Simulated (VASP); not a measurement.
# Mn (Fm-3m) in VASP: a series of runs

Mn is run at these levels: PBE; tasks: relaxation of cell and atoms.

All numbers are computed with VASP 6.6.1; they aren't measurements. Logs are shortened: lines on timing, memory, paths and dates and some standing lists are left out, and cuts for length are marked.

### Step 1. The cell of the first run

The structure is cubic, space group Fm-3m (No. 225). The conventional cell has a = 4.288 Å, b = 4.288 Å, c = 4.288 Å, α = 90.00°, β = 90.00°, γ = 90.00°. Mn (site symmetry m-3m) has 12 Mn at 3.03 Å within 4.0 Å.

### Step 2. Relaxation of cell and atoms, PBE, collinear spin, ferromagnetic start

Input file INCAR:

```
ALGO = Normal
EDIFF = 1E-6
EDIFFG = -0.05
ENCUT = 600
GGA = PE
IBRION = 2
ISIF = 3
ISMEAR = 0
ISPIN = 2
LASPH = True
LCHARG = False
LMAXMIX = 4
LORBIT = 11
LREAL = False
LWAVE = False
MAGMOM = 4.33
NELM = 150
NSW = 80
PREC = Accurate
SIGMA = 0.1
```

Input file KPOINTS:

```
k-points
0
Gamma
  8 8 8
```

Input file POSCAR:

```
Mn
1.0
    0.0000000000      2.1441339308      2.1441339308
    2.1441339308      0.0000000000      2.1441339308
    2.1441339308      2.1441339308      0.0000000000
Mn
1
Direct
    0.0000000000      0.0000000000      0.0000000000
```

Potentials or basis: VASP PAW PBE potentials, release 64 (Mn_pv).

Launch:

```console
$ cat potpaw_PBE.64/Mn_pv/POTCAR > POTCAR
$ mpirun -np 1 vasp_std > vasp.out
```

OUTCAR:

```text
EDIFF = 1E-6
   EDIFFG = -0.05
   ENCUT = 600
   GGA = PE
   IBRION = 2
   ISIF = 3
   ISMEAR = 0
   ISPIN = 2
   LASPH = True
   LORBIT = 11
   LREAL = False
   NELM = 150
   NSW = 80
   PREC = Accurate

 ion  position               nearest neighbor table
   1  0.000  0.000  0.000-

  LATTYP: Found a face centered cubic cell.
 ALAT       =     4.2882678616

  Lattice vectors:

 A1 = (   0.0000000000,   2.1441339308,   2.1441339308)
 A2 = (   2.1441339308,   0.0000000000,   2.1441339308)
 A3 = (   2.1441339308,   2.1441339308,   0.0000000000)

Analysis of symmetry for initial positions (statically):
=====================================================================
 Subroutine PRICEL returns:
 Original cell was already a primitive cell.

 Routine SETGRP: Setting up the symmetry group for a
 face centered cubic supercell.

 Subroutine GETGRP returns: Found 48 space group operations
 (whereof 48 operations were pure point group operations)
 out of a pool of 48 trial point group operations.

The static configuration has the point symmetry O_h .

Analysis of symmetry for dynamics (positions and initial velocities):
=====================================================================
 Subroutine PRICEL returns:
 Original cell was already a primitive cell.

 Routine SETGRP: Setting up the symmetry group for a
 face centered cubic supercell.

 Subroutine GETGRP returns: Found 48 space group operations
 (whereof 48 operations were pure point group operations)
 out of a pool of 48 trial point group operations.

The dynamic configuration has the point symmetry O_h .

Analysis of structural, dynamic, and magnetic symmetry:
=====================================================================
 Subroutine PRICEL returns:
 Original cell was already a primitive cell.

 Routine SETGRP: Setting up the symmetry group for a
 face centered cubic supercell.

 Subroutine GETGRP returns: Found 48 space group operations
 (whereof 48 operations were pure point group operations)
 out of a pool of 48 trial point group operations.

The overall configuration has the point symmetry O_h .

 Subroutine INISYM returns: Found 48 space group operations
 (whereof 48 operations are pure point group operations),
 and found     1 'primitive' translations

----------------------------------------------------------------------------------------

                                     Primitive cell

  volume of cell :      19.7145

  direct lattice vectors                    reciprocal lattice vectors
[... 122 lines left out ...]
   NGX = 13   NGY = 13   NGZ = 13

--------------------------------------- Ionic step        1  -------------------------------------------

 number of electron      12.9999998 magnetization       3.9925324

 Free energy of the ion-electron system (eV)
  ---------------------------------------------------
  ext. energy  EPLUGINS =         0.00000000
  ---------------------------------------------------
  free energy    TOTEN  =        -8.07646350 eV

  energy without entropy =       -8.06914234  energy(sigma->0) =       -8.07280292

------------------------ aborting loop because EDIFF is reached ----------------------------------------

  FORCE on cell =-STRESS in cart. coord.  units (eV):
  Direction    XX          YY          ZZ          XY          YZ          ZX
  --------------------------------------------------------------------------------------
  -------------------------------------------------------------------------------------
  Total       -1.6290726     -1.6290726     -1.6290726      0.0000000      0.0000000      0.0000000
  in kB     -132.3930866   -132.3930866   -132.3930866      0.0000000      0.0000000      0.0000000
  external PRESSURE =    -132.3930866 kB  Pullay stress =       0.0000000 kB
[... 90 lines left out ...]
  FREE ENERGIE OF THE ION-ELECTRON SYSTEM (eV)
  ---------------------------------------------------
  free  energy   TOTEN  =        -4.9458772394 eV

  energy  without entropy=       -4.9435693975  energy(sigma->0) =       -4.94472332

 E-fermi :   9.9721     XC(G=0): -13.7654

 val. band max:        9.8077486144   @ k =   0.5000   0.2500   0.1250
 cond. band min:       9.9806391423   @ k =  -0.1250   0.1250   0.0000
 fundamental gap:      0.1728905280
 Fermi energy:         9.9721432630

 spin component 1

 k-point     1 :       0.0000    0.0000    0.0000
  band No.  band energies     occupation
      1     -37.7577      1.00000
      2     -37.7577      1.00000
      3     -37.7577      1.00000
      4       1.7914      1.00000
      5       8.8417      1.00000
      6       8.8417      1.00000
      7       8.8417      1.00000
      8      10.4298      0.00000
      9      10.4298      0.00000
     10      31.0059      0.00000
     11      36.5441      0.00000
     12      36.5441      0.00000
[... 697 lines left out ...]
      1     -38.3251      1.00000
      2     -38.0166      1.00000
      3     -37.8994      1.00000
      4       6.6629      1.00000
      5       7.5324      1.00000
      6       8.5802      1.00000
      7       9.6179      1.00000
      8      11.4085      0.00000
      9      15.1133      0.00000
     10      18.5703      0.00000
     11      26.7011      0.00000
     12      28.3506      0.00000

 [... further k-points ...]

[... ionic steps 4 to 7 ...]

--------------------------------------- Ionic step        8  -------------------------------------------

 number of electron      12.9999998 magnetization      -0.0000001

 number of electron      12.9999998 magnetization       0.0000001
[... 71 lines left out ...]
 number of electron      12.9999998 magnetization      -0.0000002

 number of electron      12.9999998 magnetization       0.0000001

 Free energy of the ion-electron system (eV)
  ---------------------------------------------------
  ext. energy  EPLUGINS =         0.00000000
  ---------------------------------------------------
  free energy    TOTEN  =        -8.92240051 eV

  energy without entropy =       -8.91616578  energy(sigma->0) =       -8.91928314

 E-fermi :  10.6044     XC(G=0): -14.0363

 val. band max:       10.4267497439   @ k =   0.5000   0.2500   0.1250
 cond. band min:      10.6100218348   @ k =  -0.1250   0.1250   0.0000
 fundamental gap:      0.1832720909
 Fermi energy:        10.6043660242

 spin component 1

 k-point     1 :       0.0000    0.0000    0.0000
  band No.  band energies     occupation
      1     -37.0997      1.00000
      2     -37.0997      1.00000
      3     -37.0997      1.00000
      4       2.2185      1.00000
      5       9.3974      1.00000
      6       9.3974      1.00000
      7       9.3974      1.00000
      8      11.0941      0.00000
      9      11.0941      0.00000
     10      31.9430      0.00000
     11      37.7851      0.00000
     12      37.7851      0.00000
[... 737 lines left out ...]
  FREE ENERGIE OF THE ION-ELECTRON SYSTEM (eV)
  ---------------------------------------------------
  free  energy   TOTEN  =        -8.9224005099 eV

  energy  without entropy=       -8.9161657761  energy(sigma->0) =       -8.91928314

 reached required accuracy - stopping structural energy minimisation

 total charge

# of ion       s       p       d       tot
------------------------------------------
    1        0.428   6.403   5.158  11.989

 magnetization (x)

# of ion       s       p       d       tot
------------------------------------------
    1        0.000   0.000  -0.000  -0.000
```

CONTCAR:

```text
Mn
   1.00000000000000
    -0.0000000000000000    1.7499154781504807    1.7499154781504804
     1.7499154781504807    0.0000000000000000    1.7499154781504804
     1.7499154781504807    1.7499154781504807    0.0000000000000000
  Mn
     1
Direct
     0.0000000000000000    0.0000000000000000    0.0000000000000000

  0.00000000E+00  0.00000000E+00  0.00000000E+00
```

It took 1.7 min on 1 thread of Intel Xeon Platinum 8259CL at 2.50GHz (Skylake/Cascade Lake), shared host; peak memory 0.17 GiB.

What came out:

* Free energy: -8.9224 eV
* Relaxed volume: 10.72 Å³/atom
* Relaxed cell: a = 2.475 Å, b = 2.475 Å, c = 2.475 Å, α = 60.00°, β = 60.00°, γ = 60.00°
* Space group after relaxing (to 0.05 Å): Fm-3m (No. 225)
* Energy gained by relaxing: 845.9 meV/atom
* Ionic steps: 10
* Pressure after relaxing: 0.4 GPa
* Net moment: 0.00 μB per cell
* Valence electrons inside the program's atomic spheres: Mn 11.99

Step by step:
```tsv
step	energy change (eV)	largest force (eV/Å)	pressure (GPa)	volume (Å³)
1	0.0000	0.0000	-13.24	19.71
2	0.0676	0.0000	-44.29	15.42
3	3.1306	0.0000	459.90	6.35
4	-0.4874	0.0000	-36.86	13.29
5	-0.6451	0.0000	52.81	9.35
6	-0.8287	0.0000	-11.18	11.21
7	-0.8458	0.0000	1.36	10.68
8	-0.8452	0.0000	-2.47	10.83
9	-0.8456	0.0000	-1.73	10.79
10	-0.8459	0.0000	0.40	10.72
```

Final structure:
```
Mn
1.0
     0.00000    1.74992    1.74992
     1.74992    0.00000    1.74992
     1.74992    1.74992    0.00000
Mn
1
Direct
  0.00000 0.00000 0.00000
```

Caveat: the starting moments collapsed, and a magnetic state may lie lower; the volume moved by over 15 % at a fixed basis, so the end points are rough.

### Step 3. Relaxation of cell and atoms, PBE

This run uses another cell than the first one, of 10.73 Å³/atom, 0.544 times its volume.

Input file INCAR:

```
SYSTEM = Mn
ALGO     = Normal         ! electronic algorithm
EDIFF    = 1E-7           ! SCF threshold, eV
EDIFFG   = -0.01          ! ionic threshold
ENCUT    = 600            ! plane-wave cutoff, eV
GGA      = PE             ! functional
IBRION   = 2              ! ionic algorithm
ISIF     = 3              ! what is computed and relaxed
ISMEAR   = 0              ! smearing method
LASPH    = .TRUE.         ! aspherical terms in the spheres
LCHARG   = .FALSE.        ! write CHGCAR
LREAL    = .FALSE.        ! projectors in reciprocal space
LWAVE    = .FALSE.        ! write WAVECAR
NELM     = 100            ! most SCF steps
NSW      = 80             ! ionic steps
PREC     = Accurate       ! precision mode
SIGMA    = 0.1            ! smearing width, eV
```

Input file KPOINTS:

```
k-points
0
G
  20 20 20
  0 0 0
```

Input file POSCAR:

```
Mn
1.0
    0.0000000000      1.7503659014      1.7503659014
    1.7503659014      0.0000000000      1.7503659014
    1.7503659014      1.7503659014      0.0000000000
Mn
1
Direct
    0.0000000000      0.0000000000      0.0000000000
```

Potentials or basis: VASP PAW PBE potentials, release 64 (Mn_pv).

Launch:

```console
$ cat potpaw_PBE.64/Mn_pv/POTCAR > POTCAR
$ mpirun -np 1 vasp_std > vasp.out
```

OUTCAR:

```text
SYSTEM = Mn
   EDIFF = 1E-7
   EDIFFG = -0.01
   ENCUT = 600
   GGA = PE
   IBRION = 2
   ISIF = 3
   ISMEAR = 0
   LASPH = .TRUE.
   LREAL = .FALSE.
   NELM = 100
   NSW = 80
   PREC = Accurate

 ion  position               nearest neighbor table
   1  0.000  0.000  0.000-

  LATTYP: Found a face centered cubic cell.
 ALAT       =     3.5007318028

  Lattice vectors:

 A1 = (   0.0000000000,   1.7503659014,   1.7503659014)
 A2 = (   1.7503659014,   0.0000000000,   1.7503659014)
 A3 = (   1.7503659014,   1.7503659014,   0.0000000000)

Analysis of symmetry for initial positions (statically):
=====================================================================
 Subroutine PRICEL returns:
 Original cell was already a primitive cell.

 Routine SETGRP: Setting up the symmetry group for a
 face centered cubic supercell.

 Subroutine GETGRP returns: Found 48 space group operations
 (whereof 48 operations were pure point group operations)
 out of a pool of 48 trial point group operations.

The static configuration has the point symmetry O_h .

Analysis of symmetry for dynamics (positions and initial velocities):
=====================================================================
 Subroutine PRICEL returns:
 Original cell was already a primitive cell.

 Routine SETGRP: Setting up the symmetry group for a
 face centered cubic supercell.

 Subroutine GETGRP returns: Found 48 space group operations
 (whereof 48 operations were pure point group operations)
 out of a pool of 48 trial point group operations.

The dynamic configuration has the point symmetry O_h .

 Subroutine INISYM returns: Found 48 space group operations
 (whereof 48 operations are pure point group operations),
 and found     1 'primitive' translations

----------------------------------------------------------------------------------------

                                     Primitive cell

  volume of cell :      10.7255

  direct lattice vectors                    reciprocal lattice vectors
     0.000000000  1.750365901  1.750365901    -0.285654559  0.285654559  0.285654559
     1.750365901  0.000000000  1.750365901     0.285654559 -0.285654559  0.285654559
     1.750365901  1.750365901  0.000000000     0.285654559  0.285654559 -0.285654559

  length of vectors
     2.475391197  2.475391197  2.475391197     0.494768210  0.494768210  0.494768210

  position of ions in fractional coordinates (direct lattice)
     0.000000000  0.000000000  0.000000000

  ion indices of the primitive-cell ions
   primitive index   ion index
                 1           1

----------------------------------------------------------------------------------------

 KPOINTS: k-points

Automatic generation of k-mesh.
 Grid dimensions read from file:
 generate k-points for:   20   20   20

 Generating k-lattice:

  Cartesian coordinates                     Fractional coordinates (reciprocal lattice)
    -0.014282728  0.014282728  0.014282728     0.050000000  0.000000000  0.000000000
     0.014282728 -0.014282728  0.014282728     0.000000000  0.050000000  0.000000000
     0.014282728  0.014282728 -0.014282728     0.000000000  0.000000000  0.050000000

  Length of vectors
     0.024738410  0.024738410  0.024738410

  Shift w.r.t. Gamma in fractional coordinates (k-lattice)
[... 44 lines left out ...]
   ISTART =      0    job   : 0-new  1-cont  2-samecut
   ICHARG =      2    charge: 1-file 2-atom 10-const
   ISPIN  =      1    spin polarized calculation?
   LNONCOLLINEAR =      F non collinear calculations
   LSORBIT =      F    spin-orbit coupling
   LASPH  =      T    aspherical Exc in radial PAW
   ENCUT  =  600.0 eV  44.10 Ry    6.64 a.u.   4.94  4.94  4.94*2*pi/ulx,y,z
   NELM   =    100;   NELMIN=  2; NELMDL= -5     # of ELM steps
   EDIFF  = 0.1E-06   stopping-criterion for ELM
   LREAL  =      F    real-space projection
   EDIFFG = -.1E-01   stopping-criterion for IOM
   NSW    =     80    number of steps for IOM
   IBRION =      2    ionic relax: 0-MD 1-quasi-New 2-CG
   NFREE  =      1    steps in history (QN), initial steepest desc. (CG)
   ISIF   =      3    stress and relaxation
   ISYM   =      2    0-nonsym 1-usesym 2-fastsym
   POTIM  = 0.5000    time-step for ionic-motion
   TEBEG  =    0.0;   TEEND  =   0.0 temperature during run
   PSTRESS=    0.0 pullay stress
   NELECT =      13.0000    total number of electrons
   NUPDOWN=      -1.0000    fix difference up-down
   EMIN   =  10.00;   EMAX   =-10.00  energy-range for DOS
   EFERMI =   0.00;   METHOD = LEGACY
   ISMEAR =     0;   SIGMA  =   0.10  broadening in eV -4-tet -1-fermi 0-gaus
   EFERMI_NEDOS =   21; number of points for ismear=-14 and -15
   IALGO  =     38    algorithm
   IMIX   =      4    mixing-type and parameters
     AMIX     =   0.40;   BMIX     =  1.00
     AMIX_MAG =   1.60;   BMIX_MAG =  1.00
  volume/ion in A,a.u.               =      10.73        72.38
  Fermi-wavevector in a.u.,A,eV,Ry     =   1.745489  3.298496 41.453301  3.046732
  Thomas-Fermi vector in A             =   2.817166
   LORBIT       =      0    0 simple, 1 ext, 2 COOP (PROOUT), +10 PAW based schemes
   GGA     = PE    functional components
   LHFCALC =     F    Hartree Fock is set to
   AEXX    =    0.0000 exact exchange contribution
   IVDW    =     0    specifies the selected vdW correction
   LEPSILON=     F    determine dielectric tensor
   LRPA    =     F    only Hartree local field effects (RPA)
 conjugate gradient relaxation of ions
 non-spin polarized calculation
 Gauss-broadening in eV      SIGMA  =   0.10
  energy-cutoff  :      600.00
  volume of cell :       10.73
 maximum number of plane-waves:       369
   NGX =  9   NGY =  9   NGZ =  9

--------------------------------------- Ionic step        1  -------------------------------------------

 number of electron      12.9999995 magnetization

 Free energy of the ion-electron system (eV)
  ---------------------------------------------------
  ext. energy  EPLUGINS =         0.00000000
  ---------------------------------------------------
  free energy    TOTEN  =        -8.91936006 eV

  energy without entropy =       -8.91175767  energy(sigma->0) =       -8.91555886

------------------------ aborting loop because EDIFF is reached ----------------------------------------

  FORCE on cell =-STRESS in cart. coord.  units (eV):
  Direction    XX          YY          ZZ          XY          YZ          ZX
  --------------------------------------------------------------------------------------
  -------------------------------------------------------------------------------------
  Total        0.0172557      0.0172557      0.0172557     -0.0000000     -0.0000000      0.0000000
  in kB        2.5776624      2.5776624      2.5776624     -0.0000000     -0.0000000      0.0000000
  external PRESSURE =       2.5776624 kB  Pullay stress =       0.0000000 kB
[... 57 lines left out ...]
--------------------------------------- Ionic step        3  -------------------------------------------

 number of electron      12.9999995 magnetization

 Free energy of the ion-electron system (eV)
  ---------------------------------------------------
  ext. energy  EPLUGINS =         0.00000000
  ---------------------------------------------------
  free energy    TOTEN  =        -8.91936775 eV

  energy without entropy =       -8.91175725  energy(sigma->0) =       -8.91556250

 E-fermi :  10.5206     XC(G=0): -14.0282

 val. band max:       10.5181646136   @ k =  -0.3000   0.3000   0.0500
 cond. band min:      10.5232801526   @ k =   0.2000   0.1500   0.0500
 fundamental gap:      0.0051155389
 Fermi energy:        10.5205938917

 k-point     1 :       0.0000    0.0000    0.0000
  band No.  band energies     occupation
      1     -37.1420      2.00000
      2     -37.1420      2.00000
      3     -37.1420      2.00000
      4       2.2014      2.00000
      5       9.3644      2.00000
      6       9.3644      2.00000
      7       9.3644      2.00000
      8      11.0537      0.00000
      9      11.0537      0.00000
     10      31.9163      0.00000
[... 287 lines left out ...]
 k-point    24 :      -0.3500    0.0500    0.0000
  band No.  band energies     occupation
      1     -37.7761      2.00000
      2     -37.2456      2.00000
      3     -37.2206      2.00000
      4       5.8077      2.00000
      5       9.3334      2.00000
      6       9.4319      2.00000
      7       9.4490      2.00000
      8      11.6690      0.00000
      9      12.1458      0.00000
     10      22.3953      0.00000

 [... further k-points ...]

------------------------ aborting loop because EDIFF is reached ----------------------------------------

  FORCE on cell =-STRESS in cart. coord.  units (eV):
  Direction    XX          YY          ZZ          XY          YZ          ZX
  --------------------------------------------------------------------------------------
  -------------------------------------------------------------------------------------
  Total        0.0010711      0.0010711      0.0010711      0.0000000      0.0000000      0.0000000
  in kB        0.1598632      0.1598632      0.1598632      0.0000000      0.0000000      0.0000000
  external PRESSURE =       0.1598632 kB  Pullay stress =       0.0000000 kB
[... 16 lines left out ...]
  FREE ENERGIE OF THE ION-ELECTRON SYSTEM (eV)
  ---------------------------------------------------
  free  energy   TOTEN  =        -8.9193677538 eV

  energy  without entropy=       -8.9117572460  energy(sigma->0) =       -8.91556250

 reached required accuracy - stopping structural energy minimisation
```

It took 47 s on 1 thread of Intel Xeon Platinum 8259CL at 2.50GHz (Skylake/Cascade Lake), shared host; peak memory 0.15 GiB.

What came out:

```yaml
Free_energy: -8.9194 eV
Relaxed_volume: 10.74 Å³/atom
Relaxed_cell: a = 2.476 Å, b = 2.476 Å, c = 2.476 Å, α = 60.00°, β = 60.00°, γ = 60.00°
Space_group_after_relaxing_to_0.05_Å: Fm-3m (No. 225)
Energy_gained_by_relaxing: 0.0 meV/atom
Ionic_steps: 3
Pressure_after_relaxing: 0.0 GPa
```

Final structure:
```
Mn
1.0
     0.00000    1.75089    1.75089
     1.75089    0.00000    1.75089
     1.75089    1.75089    0.00000
Mn
1
Direct
  0.00000 0.00000 0.00000
```

Caveat: the run has no spin polarisation. Spin polarisation is off, so any magnetic state and its effect on volume and gap are missing.
